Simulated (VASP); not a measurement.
The system is BeH2.

```
Be H
1.0
     4.31259    0.00000    0.00000
     0.00000    1.46932    2.08697
     0.00000   -1.46932    2.08697
Be H
1 2
Direct
  0.50000 0.86805 0.86805
  0.00000 0.77073 0.29147
  0.00000 0.29147 0.77073
```

The cell was generated, and may not be a known phase.

```yaml
Program: VASP 6.6.1
Task: relaxation of cell and atoms
Functional: PBE
Potentials_or_basis: VASP PAW PBE potentials, release 64 (Be, H)
Cutoff: 600 eV
k_mesh: 3 × 6 × 6
Occupations: gaussian, width 0.15 eV
Spin: no spin polarisation
```

At the start: pressure -19.4 GPa; volume 8.82 Å³/atom.

Where does the relaxation end?

Over 22 steps the energy falls by 714.7 meV/atom and the volume is 8.99 Å³/atom (+2.0 %); space group Amm2 (No. 38, to 0.1 Å) before and after.

The path:
| step | energy change (eV) | largest force (eV/Å) | pressure (GPa) | volume (Å³) |
| --- | --- | --- | --- | --- |
| 1 | 0.0000 | 0.1967 | -19.39 | 26.45 |
| 2 | -0.6611 | 0.2619 | -16.56 | 22.53 |
| 3 | -0.7089 | 0.4745 | 55.93 | 12.73 |
| 4 | -1.1999 | 0.3135 | -7.42 | 18.57 |
| 5 | -1.3487 | 0.2570 | 17.15 | 15.06 |
| 6 | -1.3757 | 0.3616 | 4.75 | 16.40 |
| 7 | -1.3833 | 0.3539 | 7.33 | 16.08 |
| 8 | -1.5043 | 0.6382 | 12.10 | 16.25 |
| 9 | -1.5108 | 0.6164 | 14.88 | 16.30 |
| 10 | -1.6294 | 1.1219 | 15.14 | 17.02 |
| 11 | -1.6867 | 3.8761 | 19.44 | 19.22 |
| 12 | -1.7613 | 0.1385 | 16.09 | 18.00 |
| 13 | -1.7713 | 1.4135 | 17.21 | 18.52 |
| 14 | -1.8321 | 1.5666 | 15.02 | 19.19 |
| 15 | -1.9536 | 2.1305 | 9.99 | 21.28 |
| 16 | -1.9886 | 3.6981 | 4.81 | 25.82 |
| 17 | -2.1261 | 0.6413 | -0.79 | 27.58 |
| 18 | -2.1301 | 0.1392 | -1.77 | 27.97 |
| 19 | -2.1300 | 0.0857 | -1.88 | 28.01 |
| 20 | -2.1322 | 0.0768 | -1.74 | 27.91 |
| 21 | -2.1376 | 0.0514 | -1.31 | 27.60 |
| 22 | -2.1440 | 0.0024 | -0.38 | 26.98 |

Final structure:
```
Be H
1.0
     5.99367    0.00000    0.00000
     0.00000    1.14162    1.97151
     0.00000   -1.14162    1.97151
Be H
1 2
Direct
  0.50000 0.89700 0.89700
  0.00000 0.67981 0.35344
  0.00000 0.35344 0.67981
```

Caveat: the k points lie up to 0.53 Å⁻¹ apart in the final cell, too coarse for converged energies and pressures of a metal; a cell axis changed by over 15 % at a fixed basis, so the end point is rough.

The PBE cell relaxation behind this (3 atoms in its input) took 64 s (wall time) on one MPI rank of Intel Xeon (Emerald Rapids). The command was `mpirun -np 1 vasp_std > vasp.out`. The host was shared with other jobs, which can slow a run.
